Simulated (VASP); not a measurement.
# Nb (Im-3m) in VASP: further runs

The runs below take Nb through single point, relaxation of cell and atoms, with BLYP.

Everything below comes from runs of VASP 6.6.1. Logs are shortened: lines on timing, memory, paths and dates and some standing lists are left out, and cuts for length are marked.

## (1) The cell of the first run

Symmetry: Im-3m, No. 229, cubic system. The conventional cell has a = 3.349 Å, b = 3.349 Å, c = 3.349 Å, α = 90.00°, β = 90.00°, γ = 90.00°. Within 3.8 Å of Nb (site symmetry m-3m) lie 14 Nb at 2.90 to 3.35 Å.

## (2) Single point, BLYP, collinear spin

The input, INCAR:

```
SYSTEM = Nb
PREC     = Accurate       ! precision mode
ENCUT    = 500            ! plane-wave cutoff, eV
EDIFF    = 1E-6           ! SCF threshold, eV
ISMEAR   = -1             ! smearing method
SIGMA    = 0.1            ! smearing width, eV
LREAL    = .False.        ! projectors in reciprocal space
LASPH    = .True.         ! aspherical terms in the spheres
NELM     = 200            ! most SCF steps
ALGO     = Normal         ! electronic algorithm
ISIF     = 2              ! what is computed and relaxed
LWAVE    = .False.        ! write WAVECAR
LCHARG   = .True.         ! write CHGCAR
ISPIN    = 2              ! spin polarisation
MAGMOM   = 1              ! initial moments
LORBIT   = 11             ! projections on sites
LMAXMIX  = 4              ! l up to which the mixer works
GGA      = B5             ! functional
ALDAX    = 1.0          
AGGAX    = 1.0          
AGGAC    = 1.0          
ALDAC    = 0.0          
LELF     = .True.         ! ELF
LVHAR    = .True.       
NBANDS   = 16             ! bands
GGA_COMPAT= .False.
```

The input, KPOINTS:

```
Automatic mesh
0
Gamma
  7 7 7
  0 0 0
```

The input, POSCAR:

```
Nb
1.0
   -1.6746192086      1.6746192086      1.6746192086
    1.6746192086     -1.6746192086      1.6746192086
    1.6746192086      1.6746192086     -1.6746192086
Nb
1
Direct
    0.0000000000      0.0000000000      0.0000000000
```

Potentials or basis: VASP PAW PBE potentials, release 64 (Nb_sv).

Run with:

```
> cat potpaw_PBE.64/Nb_sv/POTCAR > POTCAR
> mpirun -np 1 vasp_std > vasp.out
```

OUTCAR:

```text
SYSTEM = Nb
   PREC = Accurate
   ENCUT = 500
   EDIFF = 1E-6
   ISMEAR = -1
   LREAL = .False.
   LASPH = .True.
   NELM = 200
   ISIF = 2
   ISPIN = 2
   LORBIT = 11
   GGA = B5

 ion  position               nearest neighbor table
   1  0.000  0.000  0.000-

  LATTYP: Found a body centered cubic cell.
 ALAT       =     3.3492384172

  Lattice vectors:

 A1 = (  -1.6746192086,   1.6746192086,   1.6746192086)
 A2 = (   1.6746192086,  -1.6746192086,   1.6746192086)
 A3 = (   1.6746192086,   1.6746192086,  -1.6746192086)

Analysis of symmetry for initial positions (statically):
=====================================================================
 Subroutine PRICEL returns:
 Original cell was already a primitive cell.

 Routine SETGRP: Setting up the symmetry group for a
 body centered cubic supercell.

 Subroutine GETGRP returns: Found 48 space group operations
 (whereof 48 operations were pure point group operations)
 out of a pool of 48 trial point group operations.

The static configuration has the point symmetry O_h .

Analysis of symmetry for dynamics (positions and initial velocities):
=====================================================================
 Subroutine PRICEL returns:
 Original cell was already a primitive cell.

 Routine SETGRP: Setting up the symmetry group for a
 body centered cubic supercell.

 Subroutine GETGRP returns: Found 48 space group operations
 (whereof 48 operations were pure point group operations)
 out of a pool of 48 trial point group operations.

The dynamic configuration has the point symmetry O_h .

Analysis of structural, dynamic, and magnetic symmetry:
=====================================================================
 Subroutine PRICEL returns:
 Original cell was already a primitive cell.

 Routine SETGRP: Setting up the symmetry group for a
 body centered cubic supercell.

 Subroutine GETGRP returns: Found 48 space group operations
 (whereof 48 operations were pure point group operations)
 out of a pool of 48 trial point group operations.

The overall configuration has the point symmetry O_h .

 Subroutine INISYM returns: Found 48 space group operations
 (whereof 48 operations are pure point group operations),
 and found     1 'primitive' translations

----------------------------------------------------------------------------------------

                                     Primitive cell

  volume of cell :      18.7849

  direct lattice vectors                    reciprocal lattice vectors
    -1.674619209  1.674619209  1.674619209     0.000000000  0.298575340  0.298575340
     1.674619209 -1.674619209  1.674619209     0.298575340  0.000000000  0.298575340
     1.674619209  1.674619209 -1.674619209     0.298575340  0.298575340  0.000000000

  length of vectors
     2.900525553  2.900525553  2.900525553     0.422249296  0.422249296  0.422249296

  position of ions in fractional coordinates (direct lattice)
     0.000000000  0.000000000  0.000000000

  ion indices of the primitive-cell ions
   primitive index   ion index
                 1           1

----------------------------------------------------------------------------------------

 KPOINTS: Automatic mesh

Automatic generation of k-mesh.
 Grid dimensions read from file:
 generate k-points for:    7    7    7

 Generating k-lattice:

  Cartesian coordinates                     Fractional coordinates (reciprocal lattice)
     0.000000000  0.042653620  0.042653620     0.142857143  0.000000000  0.000000000
     0.042653620  0.000000000  0.042653620     0.000000000  0.142857143  0.000000000
     0.042653620  0.042653620  0.000000000     0.000000000  0.000000000  0.142857143

  Length of vectors
     0.060321328  0.060321328  0.060321328

  Shift w.r.t. Gamma in fractional coordinates (k-lattice)
     0.000000000  0.000000000  0.000000000

 Subroutine IBZKPT returns following result:
 ===========================================

 Found     20 irreducible k-points:

 Following reciprocal coordinates:
            Coordinates               Weight
  0.000000  0.000000  0.000000      1.000000
  0.142857  0.000000  0.000000     12.000000
  0.285714  0.000000  0.000000     12.000000
  0.428571  0.000000  0.000000     12.000000
  0.142857  0.142857  0.000000     24.000000
  0.285714  0.142857  0.000000     48.000000
[... 12 lines left out ...]
 -0.428571 -0.428571  0.285714      8.000000
 -0.428571  0.428571  0.428571      6.000000
   k-points           NKPTS =     20   k-points in BZ     NKDIM =     20   number of bands    NBANDS=     16
   number of dos      NEDOS =    301   number of ions     NIONS =      1
   total plane-waves  NPLWV =  13824
   dimension x,y,z NGX =    24 NGY =   24 NGZ =   24
   dimension x,y,z NGXF=    48 NGYF=   48 NGZF=   48
   ions per type =               1
   NGX,Y,Z   is equivalent  to a cutoff of  13.76, 13.76, 13.76 a.u.
   NGXF,Y,Z  is equivalent  to a cutoff of  27.51, 27.51, 27.51 a.u.
 SYSTEM =  Nb
   PREC   = accura    normal or accurate (medium, high low for compatibility)
   ISTART =      0    job   : 0-new  1-cont  2-samecut
   ICHARG =      2    charge: 1-file 2-atom 10-const
   ISPIN  =      2    spin polarized calculation?
   LNONCOLLINEAR =      F non collinear calculations
   LSORBIT =      F    spin-orbit coupling
   LASPH  =      T    aspherical Exc in radial PAW
   ENCUT  =  500.0 eV  36.75 Ry    6.06 a.u.   5.29  5.29  5.29*2*pi/ulx,y,z
   NELM   =    200;   NELMIN=  2; NELMDL= -5     # of ELM steps
   EDIFF  = 0.1E-05   stopping-criterion for ELM
   LREAL  =      F    real-space projection
   EDIFFG = 0.1E-04   stopping-criterion for IOM
   NSW    =      0    number of steps for IOM
   IBRION =     -1    ionic relax: 0-MD 1-quasi-New 2-CG
   NFREE  =      0    steps in history (QN), initial steepest desc. (CG)
   ISIF   =      2    stress and relaxation
   ISYM   =      2    0-nonsym 1-usesym 2-fastsym
   POTIM  = 0.5000    time-step for ionic-motion
   TEBEG  =    0.0;   TEEND  =   0.0 temperature during run
   PSTRESS=    0.0 pullay stress
   NELECT =      13.0000    total number of electrons
   NUPDOWN=      -1.0000    fix difference up-down
   EMIN   =  10.00;   EMAX   =-10.00  energy-range for DOS
   EFERMI =   0.00;   METHOD = LEGACY
   ISMEAR =    -1;   SIGMA  =   0.10  broadening in eV -4-tet -1-fermi 0-gaus
   EFERMI_NEDOS =   21; number of points for ismear=-14 and -15
   IALGO  =     38    algorithm
   IMIX   =      4    mixing-type and parameters
     AMIX     =   0.40;   BMIX     =  1.00
     AMIX_MAG =   1.60;   BMIX_MAG =  1.00
  volume/ion in A,a.u.               =      18.78       126.77
  Fermi-wavevector in a.u.,A,eV,Ry     =   1.448060  2.736437 28.529753  2.096878
  Thomas-Fermi vector in A             =   2.565944
   LORBIT       =     11    0 simple, 1 ext, 2 COOP (PROOUT), +10 PAW based schemes
   GGA     = B5    functional components
   LHFCALC =     F    Hartree Fock is set to
   AEXX    =    0.0000 exact exchange contribution
   IVDW    =     0    specifies the selected vdW correction
   LEPSILON=     F    determine dielectric tensor
   LRPA    =     F    only Hartree local field effects (RPA)
 spin polarized calculation
  energy-cutoff  :      500.00
  volume of cell :       18.78
 maximum number of plane-waves:       487
 NGX is ok and might be reduce to    24

 number of electron      12.9999999 magnetization      -0.0011911

 number of electron      12.9999999 magnetization       0.0003642

 Free energy of the ion-electron system (eV)
  ---------------------------------------------------
  ext. energy  EPLUGINS =         0.00000000
  ---------------------------------------------------
  free energy    TOTEN  =        -8.87113965 eV

  energy without entropy =       -8.80211349  energy(sigma->0) =       -8.83662657

 E-fermi :  11.1216     XC(G=0): -11.6737

 val. band max:       11.0986234262   @ k =   0.2857   0.1429   0.0000
 cond. band min:      11.1739462037   @ k =   0.2857   0.0000   0.0000
 fundamental gap:      0.0753227775
 Fermi energy:        11.1215906493

 spin component 1

 k-point     1 :       0.0000    0.0000    0.0000
  band No.  band energies     occupation
      1     -43.1653      1.00000
      2     -18.6621      1.00000
      3     -18.6621      1.00000
      4     -18.6621      1.00000
      5       5.4730      1.00000
      6      11.4370      0.04094
[... 8 lines left out ...]
     15      35.8097      0.00000
     16      38.2603      0.00000

 k-point     2 :       0.1429    0.0000    0.0000
  band No.  band energies     occupation
      1     -43.1264      1.00000
      2     -18.8995      1.00000
      3     -18.7356      1.00000
      4     -18.6637      1.00000
      5       6.2300      1.00000
      6      11.0075      0.75785
[... 8 lines left out ...]
     15      33.7337      0.00000
     16      36.9167      0.00000
[... 310 lines left out ...]
      4     -19.2127      1.00000
      5       8.4799      1.00000
      6       8.4799      1.00000
[... 8 lines left out ...]
     15      31.6015      0.00000
     16      34.7892      0.00000

 k-point    20 :      -0.4286    0.4286    0.4286
  band No.  band energies     occupation
      1     -42.8224      1.00000
      2     -19.4853      1.00000
      3     -19.4419      1.00000
      4     -19.4419      1.00000
      5       7.9120      1.00000
      6       8.0220      1.00000
[... 8 lines left out ...]
     15      31.1815      0.00000
     16      33.5128      0.00000
 Fermi energy:        11.1215906493

 spin component 2

 k-point     1 :       0.0000    0.0000    0.0000
  band No.  band energies     occupation
      1     -43.1651      1.00000
      2     -18.6619      1.00000
      3     -18.6619      1.00000
      4     -18.6619      1.00000
      5       5.4733      1.00000
      6      11.4372      0.04087
[... 8 lines left out ...]
     15      35.8100      0.00000
     16      38.2605      0.00000

 k-point     2 :       0.1429    0.0000    0.0000
  band No.  band energies     occupation
      1     -43.1263      1.00000
      2     -18.8993      1.00000
      3     -18.7355      1.00000
      4     -18.6635      1.00000
      5       6.2303      1.00000
      6      11.0077      0.75750
[... 8 lines left out ...]
     15      33.7340      0.00000
     16      36.9169      0.00000
[... 311 lines left out ...]
      5       8.4801      1.00000
      6       8.4801      1.00000
[... 8 lines left out ...]
     15      31.6018      0.00000
     16      34.7894      0.00000

 k-point    20 :      -0.4286    0.4286    0.4286
  band No.  band energies     occupation
      1     -42.8222      1.00000
      2     -19.4851      1.00000
      3     -19.4417      1.00000
      4     -19.4417      1.00000
      5       7.9122      1.00000
      6       8.0222      1.00000
[... 8 lines left out ...]
     15      31.1817      0.00000
     16      33.5130      0.00000

------------------------ aborting loop because EDIFF is reached ----------------------------------------

  FORCE on cell =-STRESS in cart. coord.  units (eV):
  Direction    XX          YY          ZZ          XY          YZ          ZX
  --------------------------------------------------------------------------------------
  -------------------------------------------------------------------------------------
  Total        0.0852997      0.0852997      0.0852997      0.0000000      0.0000000      0.0000000
  in kB        7.2752812      7.2752812      7.2752812      0.0000000      0.0000000      0.0000000
  external PRESSURE =       7.2752812 kB  Pullay stress =       0.0000000 kB

 VOLUME and BASIS-vectors are now :
 -----------------------------------------------------------------------------
  energy-cutoff  :      500.00
  volume of cell :       18.78
      direct lattice vectors                 reciprocal lattice vectors
    -1.674619209  1.674619209  1.674619209     0.000000000  0.298575340  0.298575340
     1.674619209 -1.674619209  1.674619209     0.298575340  0.000000000  0.298575340
     1.674619209  1.674619209 -1.674619209     0.298575340  0.298575340  0.000000000

 POSITION                                       TOTAL-FORCE (eV/Angst)
 -----------------------------------------------------------------------------------
      0.00000      0.00000      0.00000        -0.000000     -0.000000     -0.000000
 -----------------------------------------------------------------------------------
    total drift:                                0.000000     -0.000000      0.000000

  FREE ENERGIE OF THE ION-ELECTRON SYSTEM (eV)
  ---------------------------------------------------
  free  energy   TOTEN  =        -8.8711396499 eV

  energy  without entropy=       -8.8021134943  energy(sigma->0) =       -8.83662657

 total charge

# of ion       s       p       d       tot
------------------------------------------
    1        2.215   5.986   2.535  10.736

 magnetization (x)

# of ion       s       p       d       tot
------------------------------------------
    1        0.000   0.000   0.000   0.000
```

It took 19 s on 1 thread of AMD EPYC 7R13 (Zen 3), shared host; peak memory 0.12 GiB.

Results:

| Property | Result |
| --- | --- |
| Free energy | -8.8711 eV |
| Pressure | 0.7 GPa |
| Net moment | 0.00 μB per cell |
| Valence electrons inside the program's atomic spheres | Nb 10.74 |

Caveat: the k points lie up to 0.38 Å⁻¹ apart; the PAW data sets were made with another functional, which shifts forces and pressure a little.

## (3) Single point, BLYP, non-collinear spin, zero start, spin-orbit coupling

This run uses another cell than the first one, of 18.82 Å³/atom.

The input, INCAR:

```
  PREC = Accurate
  ENCUT = 500
  EDIFF = 1E-6
  ISMEAR = -1
  SIGMA = 0.1
  LREAL = False
  LASPH = True
  NELM = 200
  ALGO = Normal
  ISIF = 2
  LWAVE = False
  LCHARG = True
  LNONCOLLINEAR = True
  MAGMOM = 0 0 0
  LORBIT = 11
  LSORBIT = True
  GGA_COMPAT = False
  LORBMOM = True
  LMAXMIX = 4
  GGA = B5
  ALDAX = 1.0
  AGGAX = 1.0
  AGGAC = 1.0
  ALDAC = 0.0
  LVHAR = True
  NBANDS = 24
```

The input, KPOINTS:

```
regular mesh
0
Gamma
  13 13 13
```

The input, POSCAR:

```
Nb
1.0
   -1.6757712594      1.6757712594      1.6757712594
    1.6757712594     -1.6757712594      1.6757712594
    1.6757712594      1.6757712594     -1.6757712594
Nb
1
Direct
    0.0000000000      0.0000000000      0.0000000000
```

Potentials or basis: VASP PAW PBE potentials, release 64 (Nb_sv).

Run with:

```
> cat potpaw_PBE.64/Nb_sv/POTCAR > POTCAR
> mpirun -np 1 vasp_ncl > vasp.out
```

It took 87 s on 1 thread of Intel Xeon 8481C, shared host; peak memory 0.22 GiB.

The run converged. Its results:

```
Free energy                                           : -8.9731 eV
Pressure                                              : -0.1 GPa
Net moment                                            : 0.00 μB per cell
Valence electrons inside the program's atomic spheres : Nb 10.74
```

Moments on the atoms (μB; x, y, z):
```
Nb  0.00 0.00 0.00
```

Caveat: the PAW data sets were made with another functional, which shifts forces and pressure a little.

[end of part 1 of 2]
